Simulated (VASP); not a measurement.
Wanted: the native input for a VASP 6.6.1 run.

```
Task                   : single point
Functional             : PBE
Dispersion             : D3(BJ)
Potentials or basis    : VASP PAW PBE potentials, release 64 (Mg, Se)
Cutoff                 : 520 eV
k mesh                 : 6 × 6 × 1
Occupations            : fermi-dirac, width 0.05 eV
Spin                   : no spin polarisation
Dipole correction      : yes
Electric field (eV/Å)  : -0.1 eV/Å
Further INCAR settings : ALGO = Normal; EDIFF = 1e-06; NBANDS = 16; NELMDL = -8; EFIELD = -0.1
```

The structure of MgSe lies in POSCAR:

```
MgSe
1.0
    3.8544390642      0.0000000000      0.0000000000
    1.9272195321      3.3380421470      0.0000000000
    0.0000000000      0.0000000000     20.7207044760
Mg Se
2 2
Direct
    0.0000000000      0.0000000000      0.3860872592
    0.6666666667      0.6666666667      0.5379709136
    0.3333333333      0.3333333333      0.4620290864
    0.0000000000      0.0000000000      0.6139127408
```

One way to write it, as run:

INCAR

```
ALGO = Normal ; DIPOL = 0.5 0.5 0.500
EDIFF = 1E-6 ; EFIELD = -0.1
ENCUT = 520 ; GGA = PE
GGA_COMPAT = F ; IDIPOL = 3
ISIF = 2 ; ISMEAR = -1
IVDW = 12 ; LASPH = T
LCHARG = F ; LDIPOL = T
LREAL = F ; LWAVE = F
NBANDS = 16 ; NELM = 120
NELMDL = -8 ; PREC = Accurate
SIGMA = 0.05
```

KPOINTS

```
k-points
0
Gamma
  6 6 1
```

Potentials or basis: VASP PAW PBE potentials, release 64 (Mg, Se).

Command:

```bash
$ cat potpaw_PBE.64/Mg/POTCAR potpaw_PBE.64/Se/POTCAR > POTCAR
$ mpirun -np 1 vasp_std > vasp.out
```

It gave:

```
Largest force              : 1.282 eV/Å
Band gap on the k mesh     : zero (bands 8 and 9 overlap by 0.50 eV)
Dispersion energy per atom : -0.242 eV
```

It took 74 s on 1 thread of AMD EPYC (Zen 3), on a shared host, peak memory 0.35 GiB.
